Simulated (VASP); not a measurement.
Wanted: the native input for a VASP 6.6.1 run.

```yaml
Task: single point
Functional: PBE
Potentials_or_basis: VASP PAW PBE potentials, release 64 (W_sv, Cl)
Cutoff: 500 eV
k_mesh: 6 × 6 × 2
Occupations: gaussian, width 0.1 eV
Spin: no spin polarisation
Dipole_correction: no
Further_INCAR_settings: ALGO = Normal; EDIFF = 1e-06; NBANDS = 32
```

The structure of W2Cl3 lies in POSCAR:

```
W2Cl3
1.0
    3.1374970401      0.0000000000      0.0000000000
   -1.5687485200      2.7171521410      0.0000000000
    0.0000000000      0.0000000000     11.8896914411
W Cl
2 3
Direct
    0.3333333333      0.6666666667      0.5813903101
    0.6666666667      0.3333333333      0.4186096899
    0.6666666667      0.3333333333      0.7292311344
    0.3333333333      0.6666666667      0.2707688656
    0.0000000000      0.0000000000      0.0000000000
```

These files were run (other wordings do the same):

INCAR

```
SYSTEM = W2Cl3
ALGO = Normal
EDIFF = 1E-6
ENCUT = 500
GGA = PE
GGA_COMPAT = .FALSE.
ISIF = 2
ISMEAR = 0
LASPH = .TRUE.
LCHARG = .FALSE.
LREAL = .FALSE.
LWAVE = .FALSE.
NBANDS = 32
NELM = 120
PREC = Accurate
SIGMA = 0.1
```

KPOINTS

```
k-points
0
G
  6 6 2
  0 0 0
```

Potentials or basis: VASP PAW PBE potentials, release 64 (W_sv, Cl).

Command:

```console
$ cat potpaw_PBE.64/W_sv/POTCAR potpaw_PBE.64/Cl/POTCAR > POTCAR
$ mpirun -np 1 vasp_std > vasp.out
```

It gave:

```
Pressure               : -0.3 GPa
Largest force          : 0.207 eV/Å
Band gap on the k mesh : zero (an odd number of electrons rules out a gap without spin polarisation)
```

Caveat: the k points lie up to 0.39 Å⁻¹ apart, too coarse for converged energies and pressures of a metal; spin-orbit coupling is left out, which moves the levels of the heavy elements; this functional lacks dispersion, which binds layers or chains, so the pressure and a relaxed spacing across them are unreliable; an odd number of electrons without spin polarisation forces a metal; a magnetic or distorted state may lie lower.

It took 42 s on 1 thread of Intel Xeon 8481C, with other jobs on the host, peak memory 0.22 GiB.
